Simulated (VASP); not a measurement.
# SnSe2 (P-3m1) in VASP: notebook

Runs on SnSe2. Level: r2SCAN. Tasks: single point.

Everything below comes from runs of VASP 6.6.1. Logs are shortened: lines on timing, memory, paths and dates and some standing lists are left out, and cuts for length are marked.

**1. The cell of the first run**

Symmetry: P-3m1, No. 164, trigonal system. The conventional cell has a = 3.764 Å, b = 3.764 Å, c = 6.629 Å, α = 90.00°, β = 90.00°, γ = 120.00°. Within 3.6 Å of Sn (site symmetry -3m) lie 6 Se at 2.70 Å. Within 3.6 Å of Se (site symmetry 3m) lie 3 Sn at 2.70 Å.

**2. Single point, r2SCAN (in-plane strain -0.02, then relaxed in part)**

POSCAR reads:

```
SnSe2
1.0
    3.7637954234      0.0000000000      0.0000000000
   -1.8818977117      3.2595424513      0.0000000000
    0.0000000000      0.0000000000      6.6285557545
Sn Se
1 2
Direct
    0.0000000000      0.0000000000      0.0000000000
    0.3333333333      0.6666666667      0.2409924231
    0.6666666667      0.3333333333      0.7590075769
```

INCAR.step1 reads:

```
SYSTEM = SnSe2
ALGO     = Normal         ! electronic algorithm
EDIFF    = 1E-5           ! SCF threshold, eV
ENCUT    = 550            ! plane-wave cutoff, eV
GGA      = PE             ! functional
GGA_COMPAT= .False.      
ISMEAR   = 0              ! smearing method
LASPH    = .True.         ! aspherical terms in the spheres
LCHARG   = .False.        ! write CHGCAR
LREAL    = .False.        ! projectors in reciprocal space
LWAVE    = .True.         ! write WAVECAR
NBANDS   = 20             ! bands
NELM     = 120            ! most SCF steps
PREC     = Accurate       ! precision mode
SIGMA    = 0.01           ! smearing width, eV
```

INCAR.step2 reads:

```
SYSTEM = SnSe2
ALGO     = Normal         ! electronic algorithm
EDIFF    = 1E-6           ! SCF threshold, eV
ENCUT    = 550            ! plane-wave cutoff, eV
GGA_COMPAT= .False.      
ISIF     = 2              ! what is computed and relaxed
ISMEAR   = 0              ! smearing method
ISTART   = 1            
LASPH    = .True.         ! aspherical terms in the spheres
LCHARG   = .False.        ! write CHGCAR
LMIXTAU  = .True.       
LREAL    = .False.        ! projectors in reciprocal space
LWAVE    = .False.        ! write WAVECAR
METAGGA  = R2SCAN         ! meta-GGA
NBANDS   = 20             ! bands
NELM     = 120            ! most SCF steps
PREC     = Accurate       ! precision mode
SIGMA    = 0.01           ! smearing width, eV
```

KPOINTS reads:

```
k-points
0
Gamma
  6 6 4
  0 0 0
```

Potentials or basis: VASP PAW PBE potentials, release 64 (Sn_d, Se).

Launch:

```console
$ cat potpaw_PBE.64/Sn_d/POTCAR potpaw_PBE.64/Se/POTCAR > POTCAR
$ cp INCAR.step1 INCAR
$ mpirun -np 1 vasp_std > vasp.out
$ cp INCAR.step2 INCAR
$ mpirun -np 1 vasp_std > vasp.out
```

OUTCAR:

```text
SYSTEM = SnSe2
   EDIFF = 1E-6
   ENCUT = 550
   ISIF = 2
   ISMEAR = 0
   ISTART = 1
   LASPH = .True.
   LREAL = .False.
   METAGGA = R2SCAN
   NELM = 120
   PREC = Accurate

 ion  position               nearest neighbor table
   1  0.000  0.000  0.000-   2 2.70   3 2.70   2 2.70   3 2.70   3 2.70   2 2.70
   2  0.333  0.667  0.241-   1 2.70   1 2.70   1 2.70
   3  0.667  0.333  0.759-   1 2.70   1 2.70   1 2.70

  LATTYP: Found a hexagonal cell.
 ALAT       =     3.7637954234
 C/A-ratio  =     1.7611360366

  Lattice vectors:

 A1 = (   3.7637954234,   0.0000000000,   0.0000000000)
 A2 = (  -1.8818977117,   3.2595424513,   0.0000000000)
 A3 = (   0.0000000000,   0.0000000000,   6.6285557545)

Analysis of symmetry for initial positions (statically):
=====================================================================
 Subroutine PRICEL returns:
 Original cell was already a primitive cell.

 Routine SETGRP: Setting up the symmetry group for a
 hexagonal supercell.

 Subroutine GETGRP returns: Found 12 space group operations
 (whereof 12 operations were pure point group operations)
 out of a pool of 24 trial point group operations.

The static configuration has the point symmetry D_3d.

Analysis of symmetry for dynamics (positions and initial velocities):
=====================================================================
 Subroutine PRICEL returns:
 Original cell was already a primitive cell.

 Routine SETGRP: Setting up the symmetry group for a
 hexagonal supercell.

 Subroutine GETGRP returns: Found 12 space group operations
 (whereof 12 operations were pure point group operations)
 out of a pool of 24 trial point group operations.

The dynamic configuration has the point symmetry D_3d.

 Subroutine INISYM returns: Found 12 space group operations
 (whereof 12 operations are pure point group operations),
 and found     1 'primitive' translations

----------------------------------------------------------------------------------------

                                     Primitive cell

  volume of cell :      81.3208

  direct lattice vectors                    reciprocal lattice vectors
     3.763795423  0.000000000  0.000000000     0.265689254  0.153395763  0.000000000
    -1.881897712  3.259542451  0.000000000     0.000000000  0.306791525  0.000000000
     0.000000000  0.000000000  6.628555754     0.000000000  0.000000000  0.150862426

  length of vectors
     3.763795423  3.763795423  6.628555754     0.306791525  0.306791525  0.150862426

  position of ions in fractional coordinates (direct lattice)
     0.000000000  0.000000000  0.000000000
     0.333333333  0.666666667  0.240992423
     0.666666667  0.333333333  0.759007577

  ion indices of the primitive-cell ions
   primitive index   ion index
                 1           1
                 2           2
                 3           3

----------------------------------------------------------------------------------------

 KPOINTS: k-points

Automatic generation of k-mesh.
 Grid dimensions read from file:
 generate k-points for:    6    6    4

 Generating k-lattice:

  Cartesian coordinates                     Fractional coordinates (reciprocal lattice)
     0.044281542  0.025565960  0.000000000     0.166666667  0.000000000  0.000000000
     0.000000000  0.051131921  0.000000000     0.000000000  0.166666667  0.000000000
     0.000000000  0.000000000  0.037715606     0.000000000  0.000000000  0.250000000

  Length of vectors
     0.051131921  0.051131921  0.037715606

  Shift w.r.t. Gamma in fractional coordinates (k-lattice)
     0.000000000  0.000000000  0.000000000

 Subroutine IBZKPT returns following result:
 ===========================================

 Found     24 irreducible k-points:

 Following reciprocal coordinates:
            Coordinates               Weight
  0.000000  0.000000  0.000000      1.000000
  0.166667  0.000000  0.000000      6.000000
  0.333333  0.000000  0.000000      6.000000
  0.500000  0.000000  0.000000      3.000000
  0.166667  0.166667  0.000000      6.000000
  0.333333  0.166667  0.000000     12.000000
[... 16 lines left out ...]
  0.333333  0.166667  0.500000     12.000000
  0.333333  0.333333  0.500000      2.000000
   k-points           NKPTS =     24   k-points in BZ     NKDIM =     24   number of bands    NBANDS=     20
   number of dos      NEDOS =    301   number of ions     NIONS =      3
   total plane-waves  NPLWV =  48600
   dimension x,y,z NGX =    30 NGY =   30 NGZ =   54
   dimension x,y,z NGXF=    60 NGYF=   60 NGZF=  108
   ions per type =               1   2
   NGX,Y,Z   is equivalent  to a cutoff of  13.25, 13.25, 13.54 a.u.
   NGXF,Y,Z  is equivalent  to a cutoff of  26.50, 26.50, 27.09 a.u.
 SYSTEM =  SnSe2
   PREC   = accura    normal or accurate (medium, high low for compatibility)
   ISTART =      1    job   : 0-new  1-cont  2-samecut
   ICHARG =      0    charge: 1-file 2-atom 10-const
[... 42 lines left out ...]
 NGX is ok and might be reduce to    30

 number of electron      25.9999997 magnetization

 Free energy of the ion-electron system (eV)
  ---------------------------------------------------
  ext. energy  EPLUGINS =         0.00000000
  ---------------------------------------------------
  free energy    TOTEN  =       -54.60028792 eV

  energy without entropy =      -54.60028792  energy(sigma->0) =      -54.60028792

 E-fermi :   3.4398     XC(G=0):  -9.6895

 val. band max:        3.3529829337   @ k =   0.1667   0.0000   0.0000
 cond. band min:       4.2765124686   @ k =   0.5000   0.0000   0.5000
 fundamental gap:      0.9235295348
 Fermi energy:         3.4398443508

 k-point     1 :       0.0000    0.0000    0.0000
  band No.  band energies     occupation
      1     -18.5529      2.00000
      2     -18.5529      2.00000
      3     -18.4873      2.00000
      4     -18.4807      2.00000
      5     -18.4807      2.00000
      6     -11.0170      2.00000
[... 12 lines left out ...]
     19      12.9640      0.00000
     20      12.9640      0.00000

 k-point     2 :       0.1667    0.0000    0.0000
  band No.  band energies     occupation
      1     -18.5676      2.00000
      2     -18.5425      2.00000
      3     -18.4889      2.00000
      4     -18.4787      2.00000
      5     -18.4777      2.00000
      6     -10.7257      2.00000
[... 12 lines left out ...]
     19      12.3036      0.00000
     20      12.9326      0.00000

 k-point     3 :       0.3333    0.0000    0.0000
  band No.  band energies     occupation
      1     -18.6010      2.00000
      2     -18.5284      2.00000
      3     -18.5018      2.00000
      4     -18.4676      2.00000
      5     -18.4578      2.00000
      6      -9.9533      2.00000
[... 12 lines left out ...]
     19      12.7367      0.00000
     20      13.5227      0.00000

 k-point     4 :       0.5000    0.0000    0.0000
  band No.  band energies     occupation
      1     -18.6186      2.00000
      2     -18.5252      2.00000
      3     -18.5076      2.00000
      4     -18.4581      2.00000
      5     -18.4477      2.00000
      6      -9.2997      2.00000
[... 12 lines left out ...]
     19      13.4500      0.00000
     20      13.8283      0.00000

 k-point     5 :       0.1667    0.1667    0.0000
  band No.  band energies     occupation
      1     -18.5849      2.00000
      2     -18.5383      2.00000
      3     -18.4939      2.00000
      4     -18.4790      2.00000
      5     -18.4604      2.00000
      6     -10.1869      2.00000
[... 12 lines left out ...]
     19      11.1713      0.00000
     20      13.3556      0.00000
[... 353 lines left out ...]
      6      -9.2487      2.00000
[... 12 lines left out ...]
     19      13.5486      0.00000
     20      14.2417      0.00000

 k-point    22 :       0.1667    0.1667    0.5000
  band No.  band energies     occupation
      1     -18.5850      2.00000
      2     -18.5383      2.00000
      3     -18.4940      2.00000
      4     -18.4790      2.00000
      5     -18.4603      2.00000
      6     -10.1032      2.00000
[... 12 lines left out ...]
     19      11.9865      0.00000
     20      13.1475      0.00000

 k-point    23 :       0.3333    0.1667    0.5000
  band No.  band energies     occupation
      1     -18.6014      2.00000
      2     -18.5404      2.00000
      3     -18.4982      2.00000
      4     -18.4687      2.00000
      5     -18.4492      2.00000
      6      -9.3136      2.00000
[... 12 lines left out ...]
     19      12.3315      0.00000
     20      13.8294      0.00000

 k-point    24 :       0.3333    0.3333    0.5000
  band No.  band energies     occupation
      1     -18.5735      2.00000
      2     -18.5735      2.00000
      3     -18.4808      2.00000
      4     -18.4808      2.00000
      5     -18.4504      2.00000
      6      -8.8352      2.00000
[... 12 lines left out ...]
     19      13.0866      0.00000
     20      13.2892      0.00000

------------------------ aborting loop because EDIFF is reached ----------------------------------------

  FORCE on cell =-STRESS in cart. coord.  units (eV):
  Direction    XX          YY          ZZ          XY          YZ          ZX
  --------------------------------------------------------------------------------------
  -------------------------------------------------------------------------------------
  Total        1.4831487      1.4831487      0.0343094      0.0000000      0.0000000      0.0000000
  in kB       29.2209077     29.2209077      0.6759625      0.0000000      0.0000000      0.0000000
  external PRESSURE =      19.7059260 kB  Pullay stress =       0.0000000 kB

 VOLUME and BASIS-vectors are now :
 -----------------------------------------------------------------------------
  energy-cutoff  :      550.00
  volume of cell :       81.32
      direct lattice vectors                 reciprocal lattice vectors
     3.763795423  0.000000000  0.000000000     0.265689254  0.153395763  0.000000000
    -1.881897712  3.259542451  0.000000000     0.000000000  0.306791525  0.000000000
     0.000000000  0.000000000  6.628555754     0.000000000  0.000000000  0.150862426

 POSITION                                       TOTAL-FORCE (eV/Angst)
 -----------------------------------------------------------------------------------
      0.00000      0.00000      0.00000         0.000000      0.000000      0.000000
     -0.00000      2.17303      1.59743         0.000000      0.000000      0.014109
      1.88190      1.08651      5.03112        -0.000000      0.000000     -0.014109
 -----------------------------------------------------------------------------------
    total drift:                                0.000000      0.000000     -0.000000

  FREE ENERGIE OF THE ION-ELECTRON SYSTEM (eV)
  ---------------------------------------------------
  free  energy   TOTEN  =       -54.6002879232 eV

  energy  without entropy=      -54.6002879232  energy(sigma->0) =      -54.60028792
```

Run time: 3.4 min. Hardware: 1 thread of Intel Xeon (Emerald Rapids), shared host; peak memory 0.24 GiB.

Results:

```
Free energy            : -54.6003 eV
Pressure               : 2.0 GPa
Largest force          : 0.014 eV/Å
Band gap on the k mesh : 0.92 eV (least direct gap 1.45 eV)
```

Forces in eV/Å, atoms in the order of the input:
```
Sn   0.000  0.000  0.000
Se   0.000  0.000  0.014
Se   0.000  0.000 -0.014
```

Stress tensor (GPa, compression positive):
```
2.92 0.00 0.00
0.00 2.92 0.00
0.00 0.00 0.07
```

Levels at points of the mesh, in eV from the valence-band top:
| k point | band 11 | band 12 | band 13 | band 14 | band 15 | band 16 |
| --- | --- | --- | --- | --- | --- | --- |
| (0.00, 0.00, 0.00) | -0.48 | -0.13 | -0.13 | 1.69 | 3.79 | 5.17 |
| (0.50, 0.00, 0.00) | -2.43 | -1.15 | -0.33 | 1.29 | 4.35 | 5.90 |
| (0.00, 0.00, 0.50) | -0.53 | -0.06 | -0.06 | 2.88 | 3.74 | 5.04 |
| (0.50, 0.00, 0.50) | -2.29 | -0.87 | -0.53 | 0.92 | 4.61 | 5.13 |

Caveat: the cell differs from its parent crystal (in-plane strain -0.02, then relaxed in part); the PAW data sets were made with another functional, which shifts forces and pressure a little; spin-orbit coupling is left out, which moves the levels of the heavy elements.

**3. Single point, r2SCAN (in-plane strain -0.01, then relaxed in part)**

POSCAR reads:

```
SnSe2
1.0
    3.8022014991      0.0000000000      0.0000000000
   -1.9011007496      3.2928030886      0.0000000000
    0.0000000000      0.0000000000      6.5646502769
Sn Se
1 2
Direct
    0.0000000000      0.0000000000      0.0000000000
    0.3333333333      0.6666666667      0.2414465232
    0.6666666667      0.3333333333      0.7585534768
```

INCAR.step1 reads:

```
SYSTEM = SnSe2
  ALGO = Normal
  EDIFF = 1E-5
  ENCUT = 550
  GGA = PE
  GGA_COMPAT = .False.
  ISMEAR = 0
  LASPH = .True.
  LCHARG = .False.
  LREAL = .False.
  LWAVE = .True.
  NBANDS = 20
  NELM = 120
  PREC = Accurate
  SIGMA = 0.01
```

INCAR.step2 reads:

```
SYSTEM = SnSe2
  ALGO = Normal
  EDIFF = 1E-6
  ENCUT = 550
  GGA_COMPAT = .False.
  ISIF = 2
  ISMEAR = 0
  ISTART = 1
  LASPH = .True.
  LCHARG = .True.
  LELF = .True.
  LMIXTAU = .True.
  LREAL = .False.
  LVHAR = .True.
  LWAVE = .False.
  METAGGA = R2SCAN
  NBANDS = 20
  NELM = 120
  PREC = Accurate
  SIGMA = 0.01
```

KPOINTS is that of step 2.

Potentials or basis: VASP PAW PBE potentials, release 64 (Sn_d, Se).

Launch:

```console
$ cat potpaw_PBE.64/Sn_d/POTCAR potpaw_PBE.64/Se/POTCAR > POTCAR
$ cp INCAR.step1 INCAR
$ mpirun -np 1 vasp_std > vasp.out
$ cp INCAR.step2 INCAR
$ mpirun -np 1 vasp_std > vasp.out
```

Run time: 3.1 min. Hardware: 1 thread of Intel Xeon (Emerald Rapids), shared host; peak memory 0.23 GiB.

The run converged. Its results:

* Free energy: -54.6229 eV
* Pressure: 1.0 GPa
* Largest force: 0.014 eV/Å
* Band gap on the k mesh: 0.99 eV (least direct gap 1.46 eV)

Forces on the atoms (eV/Å):
```
Sn   0.000  0.000  0.000
Se   0.000  0.000  0.014
Se   0.000  0.000 -0.014
```

Stress tensor (GPa, compression positive):
```
1.49 0.00 0.00
0.00 1.49 0.00
0.00 0.00 0.10
```

Levels at points of the mesh, in eV from the valence-band top:
```tsv
k point	band 11	band 12	band 13	band 14	band 15	band 16
(0.00, 0.00, 0.00)	-0.42	-0.16	-0.16	1.61	3.71	5.12
(0.50, 0.00, 0.00)	-2.42	-1.04	-0.29	1.32	4.36	5.99
(0.00, 0.00, 0.50)	-0.56	-0.08	-0.08	2.77	3.65	4.97
(0.50, 0.00, 0.50)	-2.14	-0.77	-0.51	0.99	4.69	5.22
```

Caveat: the cell differs from its parent crystal (in-plane strain -0.01, then relaxed in part); the PAW data sets were made with another functional, which shifts forces and pressure a little; spin-orbit coupling is left out, which moves the levels of the heavy elements.

**4. Single point, r2SCAN (in-plane strain -0.01)**

POSCAR reads:

```
SnSe2
1.0
    3.8022014991      0.0000000000      0.0000000000
   -1.9011007496      3.2928030886      0.0000000000
    0.0000000000      0.0000000000      6.5611313158
Sn Se
1 2
Direct
    0.0000000000      0.0000000000      0.0000000000
    0.3333333333      0.6666666667      0.2413232169
    0.6666666667      0.3333333333      0.7586767831
```

INCAR.step1 reads:

```
PREC = Accurate
ENCUT = 550
ISMEAR = 0
SIGMA = 0.01
LREAL = F
LASPH = T
NELM = 120
NBANDS = 20
GGA = PE
ALGO = Normal
EDIFF = 1E-5
LWAVE = T
LCHARG = F
GGA_COMPAT = F
```

INCAR.step2 reads:

```
PREC = Accurate
ENCUT = 550
EDIFF = 1E-6
ISMEAR = 0
SIGMA = 0.01
LREAL = F
LASPH = T
NELM = 120
ALGO = Normal
ISIF = 2
LWAVE = F
LCHARG = F
METAGGA = R2SCAN
LMIXTAU = T
NBANDS = 20
ISTART = 1
GGA_COMPAT = F
```

KPOINTS reads:

```
Automatic mesh
0
Gamma
  6 6 4
```

Launch:

```console
$ cat potpaw_PBE.64/Sn_d/POTCAR potpaw_PBE.64/Se/POTCAR > POTCAR
$ cp INCAR.step1 INCAR
$ mpirun -np 1 vasp_std > vasp.out
$ cp INCAR.step2 INCAR
$ mpirun -np 1 vasp_std > vasp.out
```

Run time: 2.9 min. Hardware: 1 thread of Intel Xeon 8481C, shared host; peak memory 0.23 GiB.

It converged, with:

- Free energy: -54.6228 eV
- Pressure: 1.1 GPa
- Largest force: 0.032 eV/Å
- Band gap on the k mesh: 0.99 eV (least direct gap 1.47 eV)

Forces on the atoms (eV/Å):
```
Sn   0.000  0.000  0.000
Se   0.000  0.000  0.032
Se   0.000  0.000 -0.032
```

Stress tensor (GPa, compression positive):
```
1.53 0.00 0.00
0.00 1.53 0.00
0.00 0.00 0.21
```

Levels at points of the mesh, in eV from the valence-band top:
```csv
k point,band 10,band 11,band 12,band 13,band 14,band 15,band 16,band 17
"(0.00, 0.00, 0.00)",-0.51,-0.41,-0.16,-0.16,1.61,3.70,5.12,5.12
"(0.50, 0.00, 0.00)",-2.76,-2.42,-1.04,-0.29,1.33,4.37,5.99,5.99
"(0.00, 0.00, 0.50)",-0.56,-0.56,-0.08,-0.08,2.77,3.65,4.97,4.97
"(0.50, 0.00, 0.50)",-2.33,-2.14,-0.77,-0.51,0.99,4.70,5.22,6.20
```

Caveat: the cell differs from its parent crystal (in-plane strain -0.01); the PAW data sets were made with another functional, which shifts forces and pressure a little; spin-orbit coupling is left out, which moves the levels of the heavy elements. A k mesh can miss the band edges.

**5. Summary**

```tsv
cell	gap on the mesh (eV)	pressure (GPa)	largest force (eV/Å)
a = 3.764, b = 3.764, c = 6.629 Å, angles 90.0, 90.0, 120.0°, 3 atoms, in-plane strain -0.02, then relaxed in part	0.92	2.0	0.01
a = 3.802, b = 3.802, c = 6.565 Å, angles 90.0, 90.0, 120.0°, 3 atoms, in-plane strain -0.01, then relaxed in part	0.99	1.0	0.01
a = 3.802, b = 3.802, c = 6.561 Å, angles 90.0, 90.0, 120.0°, 3 atoms, in-plane strain -0.01	0.99	1.1	0.03
```

Alike in all rows: task single point; level r2SCAN; potentials or basis VASP PAW PBE potentials, release 64 (Sn_d, Se); no spin polarisation; k mesh 6 × 6 × 4; cutoff (eV) 550; smearing gaussian 0.01 eV.

Caveats: the PAW data sets were made with another functional, which shifts forces and pressure a little; spin-orbit coupling is left out, which moves the levels of the heavy elements.

Absolute energies hang on the potentials; compare differences alone.
